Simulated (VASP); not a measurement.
# MnSe: single point with LDA

Crystal: MnSe.

```
Mn Se
1.0
     0.00000    2.91000    2.91000
     2.91000    0.00000    2.91000
     5.82000    5.82000    0.00000
Mn Se
2 2
Direct
  0.00000 0.00000 0.00000
  0.00000 0.00000 0.50000
  0.75000 0.75000 0.37500
  0.75000 0.75000 0.87500
```

| Property | Result |
| --- | --- |
| Program | VASP 6.6.1 |
| Task | single point |
| Functional | LDA |
| Potentials or basis | VASP PAW LDA potentials, release 64 (Mn_pv, Se) |
| Cutoff | 520 eV |
| k mesh | 10 × 10 × 5 |
| Occupations | gaussian, width 0.05 eV |
| Spin | collinear spin, antiferromagnetic start |
| Starting moments | [5.0, -5.0, 0.0, 0.0] μB |

| Item | Value |
| --- | --- |
| Pressure | -5.3 GPa |
| Band gap on the k mesh | 0.43 eV |
| Net moment | 0.00 μB per cell |
| Site moments | Mn +4.05, -4.05; Se -0.05, +0.05 μB |
| Valence electrons inside the program's atomic spheres | Mn 11.43; Se 3.89 |

Stress tensor (GPa, compression positive):
```
-5.33 -1.37  1.37
-1.37 -5.33  1.37
 1.37  1.37 -5.33
```

Levels at points of the mesh, in eV from the valence-band top:
Spin up:
```
           k point  band 17  band 18  band 19  band 20  band 21  band 22
(0.00, 0.00, 0.00)    -0.90     0.00     0.00     0.97     0.97     1.28
(0.50, 0.00, 0.00)    -2.04    -1.19    -0.96     0.59     0.89     0.98
```
Spin down:
| k point | band 16 | band 17 | band 18 | band 19 | band 20 | band 21 | band 22 | band 23 |
| --- | --- | --- | --- | --- | --- | --- | --- | --- |
| (0.00, 0.00, 0.00) | -2.20 | -0.90 | 0.00 | 0.00 | 0.97 | 0.97 | 1.28 | 2.33 |
| (0.50, 0.00, 0.00) | -2.31 | -2.04 | -1.19 | -0.96 | 0.59 | 0.89 | 0.98 | 1.47 |

Run time: 4.6 min on 1 thread of Intel(R) Xeon(R) Platinum 8259CL CPU @ 2.50GHz (Skylake/Cascade Lake), with other jobs on the host, peak memory 0.38 GiB.

Caveat: the cell stands under tension; the antiferromagnetic order is the one typed at the start, and another may lie lower; semilocal functionals underestimate gaps, and a narrow one can read as zero. As with any semilocal functional, this LDA gap is likely too small.
